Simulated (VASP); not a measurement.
TlAgS2:

```
CELL_PARAMETERS angstrom
4.19325 0.00000 0.00000
-2.09662 3.63146 0.00000
0.00000 0.00000 6.81029
ATOMIC_POSITIONS crystal
Ag 0.33333 0.66667 0.97591
Tl 0.66667 0.33333 0.52347
S 0.33333 0.66667 0.36145
S 0.66667 0.33333 0.88917
```

Base run:

| Item | Value |
| --- | --- |
| Program | VASP 6.6.1 |
| Functional | PBE |
| Potentials or basis | VASP PAW PBE potentials, release 64 (Ag, Tl_d, S) |
| Cutoff | 500 eV |
| k mesh | 6 × 6 × 4 |
| Occupations | fermi-dirac, width 0.02 eV |
| Spin | no spin polarisation |

Its results: band gap on the k mesh zero (bands 18 and 19 overlap by 0.31 eV); pressure 1.5 GPa; largest force 0.182 eV/Å.

Q: After a change of settings the same cell gave: band gap on the k mesh zero (filled and empty bands touch); pressure 3.0 GPa; largest force 0.260 eV/Å. Which change was it?
A. functional from PBE to r2SCAN; cutoff from 500 eV to 550 eV
B. spin from no spin polarisation to collinear spin, zero start; further incar settings from ALGO = Normal; EDIFF = 1e-06; NBANDS = 26 to ALGO = Normal; EDIFF = 1e-06; NBANDS = 30
C. occupations from fermi-dirac, width 0.02 eV to gaussian, width 0.05 eV
D. k mesh from 6 × 6 × 4 to 2 × 2 × 2

A: D.

Caveats: some runs use coarse meshes; spin-orbit coupling is left out, which moves the levels of the heavy elements.

Wall time of the runs with 4 atoms in the input: PBE single point (4 runs), 24 s to 1.8 min each; r2SCAN single point, 90 s. They ran on one MPI rank of Intel Xeon (Emerald Rapids) or Intel Xeon 8481C. Launch command: `mpirun -np 1 vasp_std > vasp.out`. This isn't a like-for-like benchmark. The hosts were shared, so the times are rough.
